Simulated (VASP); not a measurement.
# PbS2 (R-3m) in VASP: single point with PBEsol

Aim: the single point of PbS2 with PBEsol.

Everything below comes from runs of VASP 6.6.1. Logs are shortened: lines on timing, memory, paths and dates and some standing lists are left out, and cuts for length are marked.

## (1) The cell of the first run

It takes space group R-3m (No. 166, trigonal). Conventional cell: a = 3.820 Å, b = 3.820 Å, c = 17.692 Å, α = 90.00°, β = 90.00°, γ = 120.00°. Pb (site symmetry -3m) has 6 S at 2.68 Å within 3.5 Å. Within 3.9 Å of S (site symmetry 3m) lie 3 Pb at 2.68 Å and 12 S at 3.60 to 3.82 Å.

## (2) Single point, PBEsol

INCAR

```
SYSTEM = PbS2
  PREC = Accurate
  ENCUT = 500
  EDIFF = 1E-6
  ISMEAR = -1
  SIGMA = 0.05
  LREAL = .False.
  LASPH = .True.
  NELM = 120
  ALGO = Normal
  ISIF = 2
  LWAVE = .False.
  LCHARG = .False.
  GGA = PS
  NBANDS = 20
  GGA_COMPAT = .False.
```

KPOINTS

```
Automatic mesh
0
Gamma
  6 6 6
  0 0 0
```

POSCAR

```
PbS2
1.0
    1.9098773987      1.1026682303      5.8973836042
   -1.9098773987      1.1026682303      5.8973836042
    0.0000000000     -2.2053364605      5.8973836042
Pb S
1 2
Direct
    0.0000000000      0.0000000000      0.0000000000
    0.2472450479      0.2472450479      0.2472450479
    0.7527549521      0.7527549521      0.7527549521
```

Potentials or basis: VASP PAW PBE potentials, release 64 (Pb_d, S).

Started as:

```sh
cat potpaw_PBE.64/Pb_d/POTCAR potpaw_PBE.64/S/POTCAR > POTCAR
mpirun -np 1 vasp_std > vasp.out
```

OUTCAR:

```text
SYSTEM = PbS2
   PREC = Accurate
   ENCUT = 500
   EDIFF = 1E-6
   ISMEAR = -1
   LREAL = .False.
   LASPH = .True.
   NELM = 120
   ISIF = 2
   GGA = PS

 ion  position               nearest neighbor table
   1  0.000  0.000  0.000-   3 2.68   2 2.68   3 2.68   3 2.68   2 2.68   2 2.68
   2  0.247  0.247  0.247-   1 2.68   1 2.68   1 2.68
   3  0.753  0.753  0.753-   1 2.68   1 2.68   1 2.68

  LATTYP: Found a trigonal (rhomboedric) cell.
 ALAT       =     6.2962403289
 COS(alpha) =     0.8159743413

  Lattice vectors:

 A1 = (   1.9098773987,   1.1026682303,   5.8973836042)
 A2 = (  -1.9098773987,   1.1026682303,   5.8973836042)
 A3 = (   0.0000000000,  -2.2053364605,   5.8973836042)

Analysis of symmetry for initial positions (statically):
=====================================================================
 Subroutine PRICEL returns:
 Original cell was already a primitive cell.

 Routine SETGRP: Setting up the symmetry group for a
 trigonal (rhombohedral) supercell.

 Subroutine GETGRP returns: Found 12 space group operations
 (whereof 12 operations were pure point group operations)
 out of a pool of 12 trial point group operations.

The static configuration has the point symmetry D_3d.

Analysis of symmetry for dynamics (positions and initial velocities):
=====================================================================
 Subroutine PRICEL returns:
 Original cell was already a primitive cell.

 Routine SETGRP: Setting up the symmetry group for a
 trigonal (rhombohedral) supercell.

 Subroutine GETGRP returns: Found 12 space group operations
 (whereof 12 operations were pure point group operations)
 out of a pool of 12 trial point group operations.

The dynamic configuration has the point symmetry D_3d.

 Subroutine INISYM returns: Found 12 space group operations
 (whereof 12 operations are pure point group operations),
 and found     1 'primitive' translations

----------------------------------------------------------------------------------------

                                     Primitive cell

  volume of cell :      74.5180

  direct lattice vectors                    reciprocal lattice vectors
     1.909877399  1.102668230  5.897383604     0.261796909  0.151148516  0.056522240
    -1.909877399  1.102668230  5.897383604    -0.261796909  0.151148516  0.056522240
     0.000000000 -2.205336460  5.897383604     0.000000000 -0.302297032  0.056522240

  length of vectors
[... 82 lines left out ...]
   ENCUT  =  500.0 eV  36.75 Ry    6.06 a.u.  11.48 11.48 11.48*2*pi/ulx,y,z
   NELM   =    120;   NELMIN=  2; NELMDL= -5     # of ELM steps
   EDIFF  = 0.1E-05   stopping-criterion for ELM
   LREAL  =      F    real-space projection
   EDIFFG = 0.1E-04   stopping-criterion for IOM
   NSW    =      0    number of steps for IOM
   IBRION =     -1    ionic relax: 0-MD 1-quasi-New 2-CG
   NFREE  =      0    steps in history (QN), initial steepest desc. (CG)
   ISIF   =      2    stress and relaxation
   ISYM   =      2    0-nonsym 1-usesym 2-fastsym
   POTIM  = 0.5000    time-step for ionic-motion
   TEBEG  =    0.0;   TEEND  =   0.0 temperature during run
   PSTRESS=    0.0 pullay stress
   NELECT =      26.0000    total number of electrons
   NUPDOWN=      -1.0000    fix difference up-down
   EMIN   =  10.00;   EMAX   =-10.00  energy-range for DOS
   EFERMI =   0.00;   METHOD = LEGACY
   ISMEAR =    -1;   SIGMA  =   0.05  broadening in eV -4-tet -1-fermi 0-gaus
   EFERMI_NEDOS =   21; number of points for ismear=-14 and -15
   IALGO  =     38    algorithm
   IMIX   =      4    mixing-type and parameters
     AMIX     =   0.40;   BMIX     =  1.00
     AMIX_MAG =   1.60;   BMIX_MAG =  1.00
  volume/ion in A,a.u.               =      24.84       167.62
  Fermi-wavevector in a.u.,A,eV,Ry     =   1.152512  2.177933 18.072413  1.328285
  Thomas-Fermi vector in A             =   2.289163
   LORBIT       =      0    0 simple, 1 ext, 2 COOP (PROOUT), +10 PAW based schemes
   GGA     = PS    functional components
   LHFCALC =     F    Hartree Fock is set to
   AEXX    =    0.0000 exact exchange contribution
   IVDW    =     0    specifies the selected vdW correction
   LEPSILON=     F    determine dielectric tensor
   LRPA    =     F    only Hartree local field effects (RPA)
 non-spin polarized calculation
  energy-cutoff  :      500.00
  volume of cell :       74.52
 maximum number of plane-waves:      1906
 NGX is ok and might be reduce to    48

 number of electron      25.9999998 magnetization

 Free energy of the ion-electron system (eV)
  ---------------------------------------------------
  ext. energy  EPLUGINS =         0.00000000
  ---------------------------------------------------
  free energy    TOTEN  =       -12.68479646 eV

  energy without entropy =      -12.68013381  energy(sigma->0) =      -12.68246514

 E-fermi :   4.0627     XC(G=0):  -9.5817

 val. band max:        4.0551587471   @ k =   0.5000   0.5000   0.0000
 cond. band min:       4.2044324171   @ k =  -0.3333  -0.3333   0.1667
 fundamental gap:      0.1492736700
 Fermi energy:         4.0626757245

 k-point     1 :       0.0000    0.0000    0.0000
  band No.  band energies     occupation
      1     -12.3598      2.00000
      2     -12.3598      2.00000
      3     -12.3033      2.00000
      4     -12.2373      2.00000
      5     -12.2373      2.00000
      6      -9.6517      2.00000
[... 541 lines left out ...]
     19      12.9250      0.00000
     20      14.6421      0.00000

 [... further k-points ...]

------------------------ aborting loop because EDIFF is reached ----------------------------------------

  FORCE on cell =-STRESS in cart. coord.  units (eV):
  Direction    XX          YY          ZZ          XY          YZ          ZX
  --------------------------------------------------------------------------------------
  -------------------------------------------------------------------------------------
  Total       -0.0880640     -0.0880640     -0.0594850      0.0000000     -0.0000000      0.0000000
  in kB       -1.8934237     -1.8934237     -1.2789603      0.0000000     -0.0000000      0.0000000
  external PRESSURE =      -1.6886026 kB  Pullay stress =       0.0000000 kB

 VOLUME and BASIS-vectors are now :
 -----------------------------------------------------------------------------
  energy-cutoff  :      500.00
  volume of cell :       74.52
      direct lattice vectors                 reciprocal lattice vectors
     1.909877399  1.102668230  5.897383604     0.261796909  0.151148516  0.056522240
    -1.909877399  1.102668230  5.897383604    -0.261796909  0.151148516  0.056522240
     0.000000000 -2.205336460  5.897383604     0.000000000 -0.302297032  0.056522240

 POSITION                                       TOTAL-FORCE (eV/Angst)
 -----------------------------------------------------------------------------------
      0.00000      0.00000      0.00000         0.000000      0.000000     -0.000000
      0.00000      0.00000      4.37430         0.000000     -0.000000     -0.051083
      0.00000      0.00000     13.31785         0.000000      0.000000      0.051083
 -----------------------------------------------------------------------------------
    total drift:                               -0.000000     -0.000000      0.000000

  FREE ENERGIE OF THE ION-ELECTRON SYSTEM (eV)
  ---------------------------------------------------
  free  energy   TOTEN  =       -12.6847964632 eV

  energy  without entropy=      -12.6801338122  energy(sigma->0) =      -12.68246514
```

OSZICAR:

```text
N       E                     dE             d eps       ncg     rms          rms(c)
DAV:   1     0.222692151012E+03    0.22269E+03   -0.11765E+04  1280   0.126E+03
DAV:   2     0.857933873510E+01   -0.21411E+03   -0.20633E+03  1356   0.332E+02
DAV:   3    -0.123605915240E+02   -0.20940E+02   -0.20457E+02  1652   0.110E+02
DAV:   4    -0.130793613107E+02   -0.71877E+00   -0.71712E+00  1516   0.212E+01
DAV:   5    -0.131069467453E+02   -0.27585E-01   -0.27582E-01  1928   0.444E+00    0.689E+00
DAV:   6    -0.127084365083E+02    0.39851E+00   -0.84504E-01  1968   0.122E+01    0.471E+00
DAV:   7    -0.126865145128E+02    0.21922E-01   -0.20915E-01  1724   0.326E+00    0.156E+00
DAV:   8    -0.126846744371E+02    0.18401E-02   -0.21148E-02  1832   0.158E+00    0.519E-01
DAV:   9    -0.126848041360E+02   -0.12970E-03   -0.17952E-03  1552   0.340E-01    0.136E-01
DAV:  10    -0.126847710614E+02    0.33075E-04   -0.25495E-04  1776   0.118E-01    0.630E-02
DAV:  11    -0.126847977973E+02   -0.26736E-04   -0.64370E-05  1516   0.608E-02    0.382E-02
DAV:  12    -0.126847955078E+02    0.22895E-05   -0.51279E-06  1512   0.273E-02    0.136E-02
DAV:  13    -0.126847964632E+02   -0.95544E-06   -0.22810E-06  1336   0.813E-03
   1 F= -.12684796E+02 E0= -.12682465E+02  d E =-.466265E-02
```

Run time: 2.1 min. Hardware: 1 thread of Intel Xeon (Emerald Rapids), shared host; peak memory 0.33 GiB.

What came out:

```
Free energy            : -12.6848 eV
Pressure               : -0.2 GPa
Largest force          : 0.051 eV/Å
Band gap on the k mesh : 0.06 eV (least direct gap 0.28 eV)
```

Forces on the atoms (eV/Å):
```
Pb   0.000  0.000  0.000
S    0.000  0.000 -0.051
S    0.000  0.000  0.051
```

Levels at points of the mesh, in eV from the valence-band top:
```tsv
k point	band 10	band 11	band 12	band 13	band 14	band 15	band 16	band 17
(0.00, 0.00, 0.00)	-0.83	-0.46	-0.46	-0.16	0.27	3.11	4.92	4.92
(0.50, 0.00, 0.00)	-2.52	-2.30	-1.38	-0.74	0.89	4.27	6.35	6.46
(0.50, 0.50, 0.00)	-2.53	-1.92	-0.29	-0.22	0.06	3.80	5.65	5.83
(0.50, 0.50, 0.50)	-1.02	-1.02	-0.27	-0.27	1.82	3.31	5.11	5.11
```

Caveat: the smearing spreads over this small gap; the PAW data sets were made with another functional, which shifts forces and pressure a little; spin-orbit coupling is left out, which moves the levels of the heavy elements. A k mesh can miss the band edges.

The gap in the log of VASP goes by the Fermi energy; the results here count the filled bands.